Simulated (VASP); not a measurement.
Wanted: the native input for a VASP 6.6.1 run.

```yaml
Task: single point
Functional: r2SCAN
Potentials_or_basis: VASP PAW PBE potentials, release 64 (B, As)
Cutoff: 460 eV
k_mesh: 12 × 12 × 1
Occupations: gaussian, width 0.04 eV
Spin: no spin polarisation
Dipole_correction: yes
Further_INCAR_settings: ALGO = Normal; EDIFF = 1e-06; NBANDS = 11
```

The system is BAs, a slab with vacuum.

```
CELL_PARAMETERS angstrom
3.33922 0.00000 0.00000
-1.66961 2.89185 0.00000
0.00000 0.00000 21.76000
ATOMIC_POSITIONS crystal
B 0.33333 0.66667 0.66317
As 0.00000 0.00000 0.66257
```

These files were run (other wordings do the same):

POSCAR

```
BAs
1.0
    3.3392200472      0.0000000000      0.0000000000
   -1.6696100236      2.8918493897      0.0000000000
    0.0000000000      0.0000000000     21.7600000000
B As
1 1
Direct
    0.3333333333      0.6666666667      0.6631674654
    0.0000000000      0.0000000000      0.6625681205
```

INCAR.step1

```
PREC = Accurate
ENCUT = 460
ISMEAR = 0
SIGMA = 0.04
LREAL = F
LASPH = T
NELM = 120
LDIPOL = T
IDIPOL = 3
DIPOL = 0.5 0.5 0.663
NBANDS = 11
GGA = PE
ALGO = Normal
EDIFF = 1E-5
LWAVE = T
LCHARG = F
GGA_COMPAT = F
NELMDL = -8
```

INCAR.step2

```
PREC = Accurate
ENCUT = 460
EDIFF = 1E-6
ISMEAR = 0
SIGMA = 0.04
LREAL = F
LASPH = T
NELM = 120
ALGO = Normal
ISIF = 2
LWAVE = F
LCHARG = F
LDIPOL = T
IDIPOL = 3
DIPOL = 0.5 0.5 0.663
METAGGA = R2SCAN
LMIXTAU = T
NBANDS = 11
ISTART = 1
GGA_COMPAT = F
```

KPOINTS

```
Automatic mesh
0
Gamma
  12 12 1
```

Potentials or basis: VASP PAW PBE potentials, release 64 (B, As).

Run with:

```sh
$ cat potpaw_PBE.64/B/POTCAR potpaw_PBE.64/As/POTCAR > POTCAR
$ cp INCAR.step1 INCAR
$ mpirun -np 1 vasp_std > vasp.out
$ cp INCAR.step2 INCAR
$ mpirun -np 1 vasp_std > vasp.out
```

Results of the run:

| Item | Value |
| --- | --- |
| Largest force | 0.016 eV/Å |
| Band gap on the k mesh | 0.96 eV |

Caveat: the PAW data sets were made with another functional, which shifts forces and pressure a little.

It took 3.9 min on 1 thread of Intel Xeon 8481C (shared host), peak memory 0.33 GiB.
